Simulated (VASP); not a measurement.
Crystal: PbSe.

```
Pb Se
1.0
     0.00000    3.06000    3.06000
     3.06000    0.00000    3.06000
     3.06000    3.06000    0.00000
Pb Se
1 1
Cartesian
  0.0000 0.0000 0.0000
  3.0600 3.0600 3.0600
```

| Quantity | Value |
| --- | --- |
| Program | VASP 6.6.1 |
| Task | relaxation of cell and atoms |
| Functional | PBE |
| Potentials or basis | VASP PAW PBE potentials, release 64 (Pb_d, Se) |
| Cutoff | 500 eV |
| k mesh | 10 × 10 × 10 |
| Occupations | gaussian, width 0.01 eV |
| Spin | no spin polarisation |

At the start: pressure 2.5 GPa; volume 28.65 Å³/atom.

**Question.** How do energy, volume and symmetry change on relaxing?

**Answer.** Over 3 steps the energy falls by 10.2 meV/atom and the volume is 30.04 Å³/atom (+4.9 %); space group Fm-3m (No. 225, to 0.1 Å) before and after.

The path:
```
step  energy change (eV)  largest force (eV/Å)  pressure (GPa)  volume (Å³)
   1              0.0000                0.0000            2.46        57.31
   2             -0.0184                0.0000           -0.70        61.03
   3             -0.0205                0.0000            0.00        60.09
```

Final structure:
```xyz
2
Lattice="0.0000 3.1087 3.1087 3.1087 0.0000 3.1087 3.1087 3.1087 0.0000" Properties=species:S:1:pos:R:3 pbc="T T T"
Pb    0.0000    0.0000    0.0000
Se    3.1087    3.1087    3.1087
```

Run time: the PBE cell relaxation behind this (2 atoms in its input) took 31 s of wall time on one MPI rank of Intel Xeon 6975P-C (Granite Rapids). Launch command: `mpirun -np 1 vasp_std > vasp.out`. The host was shared with other jobs, which can slow a run.
